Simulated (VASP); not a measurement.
A run of VASP 6.6.1 is set up as follows.

File INCAR:

```
  PREC = Accurate
  ENCUT = 520
  EDIFF = 1E-7
  ISMEAR = 0
  SIGMA = 0.05
  LREAL = False
  LASPH = True
  NELM = 60
  ALGO = Normal
  ISIF = 2
  LWAVE = False
  LCHARG = False
  GGA = CA
  NBANDS = 36
  NELECT = 48.0
```

The input KPOINTS:

```
Automatic mesh
0
Gamma
  6 6 6
```

Contents of POSCAR:

```
HC12
1.0
    1.7657489870     -3.5314979740     -1.7657489870
    3.5314979740     -1.7657489870      1.7657489870
   -1.7657489870     -3.5314979740      1.7657489870
C H
12 1
Direct
    0.2500000000      1.0000000000      0.2500000000
    0.0833333333      0.3333333333      0.7500000000
    0.9166666667      0.6666666667      0.2500000000
    0.7500000000      1.0000000000      0.7500000000
    0.5833333333      0.3333333333      0.2500000000
    0.4166666667      0.6666666667      0.7500000000
    0.9583333333      0.3333333333      0.1250000000
    0.7916666667      0.6666666667      0.6250000000
    0.6250000000      1.0000000000      0.1250000000
    0.4583333333      0.3333333333      0.6250000000
    0.2916666667      0.6666666667      0.1250000000
    0.1250000000      1.0000000000      0.6250000000
    1.1111111111      0.2777777778      0.3333333333
```

Potentials or basis: VASP PAW LDA potentials, release 64 (C, H).

The run is started by

```sh
$ cat potpaw_LDA.64/C/POTCAR potpaw_LDA.64/H/POTCAR > POTCAR
$ mpirun -np 1 vasp_std > vasp.out
```

Q: Predict the largest force.

A: 5.264 eV/Å.

Forces in eV/Å, atoms in the order of the input:
```
C   -2.726 -0.214 -4.498
C    0.125 -0.826 -0.196
C    1.347 -0.393  1.284
C    0.124  0.324 -0.114
C   -0.166 -0.681  0.178
C    0.273  0.078 -0.175
C    1.376  3.856  0.766
C   -0.210 -0.420  0.806
C    0.411 -0.025 -0.865
C   -0.101 -0.228  0.129
C    0.281  0.682 -0.157
C   -1.693 -1.056  0.616
H    0.960 -1.097  2.227
```

Caveat: the cell carries a net charge on a neutralising background, which shifts energy and pressure.

The LDA single point behind this (13 atoms in its input) took 2 min on one MPI rank of Intel Xeon Platinum 8488C (Sapphire Rapids). The host was shared with other jobs, which can slow a run.
